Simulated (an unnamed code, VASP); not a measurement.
TiSn3O8: VASP beside the unnamed code

```xyz
12
Lattice="-3.1774 -3.3784 3.3837 -3.1774 3.3784 -3.3837 3.1774 -3.3784 -3.3837" Properties=species:S:1:pos:R:3 pbc="T T T"
Ti   -3.1774   -3.3784    0.0000
Sn   -1.5962    0.0000    0.0000
Sn   -4.7587    0.0000    0.0000
Sn    0.0000   -3.3784    0.0000
O    -1.5113    0.0000   -2.1016
O    -1.6662   -3.3784    1.2821
O    -3.1774   -1.3532    0.0000
O    -3.1774    2.0540   -3.3837
O    -1.5113    0.0000   -4.6658
O    -1.6662   -3.3784   -1.2821
O     0.0000   -2.0252   -3.3837
O     0.0000   -5.4324    0.0000
```

Alike in both runs: task single point; functional PBE; k mesh 4 × 4 × 4; occupations gaussian, width 0.1 eV; no spin polarisation.

|  | VASP | unnamed code |
| --- | --- | --- |
| version | VASP 6.6.1 | unnamed code |
| potentials or method | VASP PAW PBE potentials, release 64 (Ti_sv, Sn_d, O) | scalar-relativistic, plane waves, PAW |
| plane-wave cutoff (eV) | 520 | 420 |
| valence electrons in the cell | 102 | 102 |

The unnamed code gave:

* gap on the k mesh at the Fermi level (eV): 1.72
* least direct gap on the mesh (eV): 1.72
* pressure (GPa): 0.0
* traceless stress, the component that is largest in VASP (GPa): -0.02
* rms of the force components (eV/Å): 0.002

Q: Estimate VASP's values.

A: gap on the k mesh at the Fermi level (eV): 1.71; least direct gap on the mesh (eV): 1.71; pressure (GPa): 0.6; traceless stress, the component that is largest in VASP (GPa): 0.19; rms of the force components (eV/Å): 0.008.

Atom by atom the forces differ by 0.009 eV/Å (rms over components).

Time and hardware:

- unnamed code: 2.5 s of wall time on 4 threads of an Arm Neoverse V2, started by `dft run input.yaml --threads 4 --pin off --max-ram 8192MiB --backend cpu --events-out ev --progress --plain --runs-dir out`.

Each run was timed once on a shared host, so it is rough. A time includes anything else that the run computed. The unnamed code was a development build.
